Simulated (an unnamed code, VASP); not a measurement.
# Two plane-wave programs on LiBr

INCAR

```
  PREC = Accurate
  ENCUT = 750
  EDIFF = 1E-6
  ISMEAR = 0
  SIGMA = 0.01
  LREAL = False
  LASPH = True
  NELM = 120
  ALGO = Normal
  ISIF = 2
  LWAVE = False
  LCHARG = False
  GGA = PE
  NBANDS = 12
  GGA_COMPAT = False
```

The input KPOINTS:

```
regular mesh
0
Gamma
  3 3 3
```

File POSCAR:

```
LiBr
1.0
    0.0000000000      2.7506500000      2.7506500000
    2.7506500000      0.0000000000      2.7506500000
    2.7506500000      2.7506500000      0.0000000000
Li Br
1 1
Direct
    0.0229435529      0.0032018353     -0.0006561136
    0.4980072584      0.4997219061      0.5000569878
```

Input for the unnamed code:

```yaml
crystal:
  lattice:
    - [0.0, 2.75065, 2.75065]
    - [2.75065, 0.0, 2.75065]
    - [2.75065, 2.75065, 0.0]
  atoms:
    - { symbol: Li, position: [0.022943552862288375, 0.0032018352844740833, -0.0006561135823436949] }
    - { symbol: Br, position: [0.4980072583985077, 0.49972190607635, 0.5000569878072689] }
basis:
  ecutwfc: 450.0
kpoints:
  mp_grid:
    grid: [3, 3, 3]
hamiltonian:
  xc: pbe
scf:
  occupations:
    method: fixed
output:
  forces: true
```

Alike in both runs: task single point; functional PBE; k mesh 3 × 3 × 3; no spin polarisation.

|  | VASP | unnamed code |
| --- | --- | --- |
| version | VASP 6.6.1 | unnamed code |
| potentials or method | VASP PAW PBE potentials, release 64 (Li_sv, Br), cutoff 750 eV | plane waves, PAW |
| occupations | gaussian, width 0.01 eV | fixed |
| valence electrons in the cell | 10 | 10 |

|  | VASP | unnamed code | unnamed code less VASP |
| --- | --- | --- | --- |
| rms of the force components (eV/Å) | 0.026 | 0.026 | +0.0002 |

Atom by atom the forces differ by 0.000 eV/Å (rms over components).

The k mesh is coarse, so the values compare programs but aren't converged.
